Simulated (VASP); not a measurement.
# Fe5Co: single point with PBE

System: Fe5Co.

```
Fe Co
1.0
     6.58505   -0.20813    0.11485
    -0.20813    6.46340   -0.07805
     0.11485   -0.07805    6.51842
Fe Co
20 4
Direct
  0.00713 0.19308 0.35366
  0.88172 0.85644 0.16146
  0.52607 0.29758 0.47163
  0.70840 0.98676 0.47582
  0.33314 0.48585 0.82735
  0.56073 0.76517 0.01587
  0.28077 0.02943 0.03343
  0.34181 0.34170 0.16195
  0.67597 0.14137 0.17177
  0.87453 0.98762 0.80410
  0.49336 0.61255 0.32940
  0.35875 0.96106 0.33690
  0.17689 0.65340 0.14392
  0.19281 0.48044 0.46585
  0.53046 0.14870 0.80982
  0.04166 0.64600 0.79211
  0.19290 0.15933 0.68682
  0.66567 0.66517 0.68200
  0.86591 0.49701 0.31086
  0.04427 0.30199 0.97468
  0.34571 0.79908 0.70836
  0.83685 0.31926 0.65698
  0.01631 0.83789 0.49858
  0.71663 0.46285 0.95065
```

* Program: VASP 6.6.1
* Task: single point
* Functional: PBE
* Potentials or basis: VASP PAW PBE potentials, release 64 (Fe, Co)
* Cutoff: 400 eV
* k mesh: 1 × 1 × 1, shifted
* Occupations: fermi-dirac, width 0.0905 eV
* Spin: no spin polarisation

```yaml
Pressure: -15.7 GPa
Largest_force: 2.831 eV/Å
```

Forces on the atoms (eV/Å):
```
Fe   0.883 -1.715 -1.422
Fe   0.371 -0.734 -0.476
Fe  -0.497 -0.089  0.912
Fe  -0.890 -0.101  0.959
Fe   1.265 -1.100  0.094
Fe  -0.906  1.730 -0.326
Fe  -1.338 -1.764 -1.325
Fe   0.284 -0.567  0.120
Fe  -0.093  0.573 -0.983
Fe  -0.172 -0.390  1.006
Fe   1.722  2.083  0.206
Fe   0.347  0.359  1.335
Fe   0.371  0.351 -0.135
Fe  -0.280  0.695  1.374
Fe   0.334 -0.270 -0.013
Fe  -2.142 -0.738  0.921
Fe   0.128 -0.528 -1.204
Fe   0.917 -0.464 -1.507
Fe  -1.140  0.400  0.076
Fe  -1.377  0.469  0.816
Co   0.634  2.347 -1.451
Co   0.945  0.457 -1.166
Co   0.912 -0.685 -0.090
Co  -0.279 -0.319  2.279
```

Stress tensor (GPa, compression positive):
```
-17.90  -2.55   2.33
 -2.55 -13.81  -3.37
  2.33  -3.37 -15.47
```

Levels at points of the mesh, in eV from the Fermi level:
```
           k point  band 94  band 95  band 96  band 97  band 98  band 99  band 100  band 101  band 102  band 103
(0.25, 0.25, 0.25)    -0.16    -0.14    -0.08    -0.06    -0.03     0.01      0.06      0.11      0.14      0.18
```

It took 3.2 min on 1 thread of Intel(R) Xeon(R) 6975P-C (Granite Rapids), with other jobs on the host, peak memory 0.29 GiB.

Caveat: the atoms stand as in a frame of molecular dynamics; the run has no spin polarisation. Spin polarisation is off, so any magnetic state and its effect on volume and gap are missing.
